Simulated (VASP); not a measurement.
Input of a VASP 6.6.1 run:

INCAR

```
SYSTEM = Tm2MgC2
PREC = Accurate
ENCUT = 600
EDIFF = 1E-6
ISMEAR = 0
SIGMA = 0.2
LREAL = .False.
LASPH = .True.
NELM = 200
ALGO = Normal
ISIF = 2
LWAVE = .False.
LCHARG = .False.
GGA = PE
NBANDS = 39
GGA_COMPAT = .False.
LMAXMIX = 6
```

The input KPOINTS:

```
regular mesh
0
Gamma
  6 4 6
  0 0 0
```

POSCAR

```
Tm2MgC2
1.0
    0.0005818839     -3.5208207130     -0.0027014506
    7.0606727093     -0.0009426357     -0.0067953103
   -1.7720736464      1.7656634587      6.8801443650
Tm Mg C
4 2 4
Direct
    0.6653283955      0.3327075112      0.3314827314
    0.6653472242      0.8327247954      0.3314264388
    0.3345490301      0.1673081393      0.6684170991
    0.3344582300      0.6672772137      0.6685543766
   -0.0002133293      0.4999433275     -0.0000110824
    0.0002922524      0.0000621708      0.0000873782
    0.8426156156      0.4212401909      0.6842868566
    0.8425034172      0.9213127374      0.6841983435
    0.1575937432      0.0786846150      0.3158013452
    0.1575254210      0.5787392987      0.3157565130
```

Potentials or basis: VASP PAW PBE potentials, release 64 (Tm_3, Mg, C), 4f in core.

Command:

```sh
$ cat potpaw_PBE.64/Tm_3/POTCAR potpaw_PBE.64/Mg/POTCAR potpaw_PBE.64/C/POTCAR > POTCAR
$ mpirun -np 1 vasp_std > vasp.out
```

**Question.** Estimate the band gap on the k mesh.

**Answer.** Zero (bands 28 and 29 overlap by 1.00 eV).

**Question.** What does it give for the pressure?

**Answer.** 0.8 GPa.

**Question.** What does it give for the largest force?

**Answer.** 0.035 eV/Å.

Stress tensor (GPa, compression positive):
```
 0.92  0.03  0.08
 0.03  0.89 -0.06
 0.08 -0.06  0.63
```

Caveat: spin-orbit coupling is left out, which moves the levels of the heavy elements; the 4f electrons are frozen in the core, so they carry no moment and show no levels. Spin polarisation is off, so any magnetic state and its effect on volume and gap are missing.

The PBE single point behind this (10 atoms in its input) needed 7.3 min (wall time) on one MPI rank of AMD EPYC 9R45 (Zen 5). The host was shared with other jobs, which can slow a run.
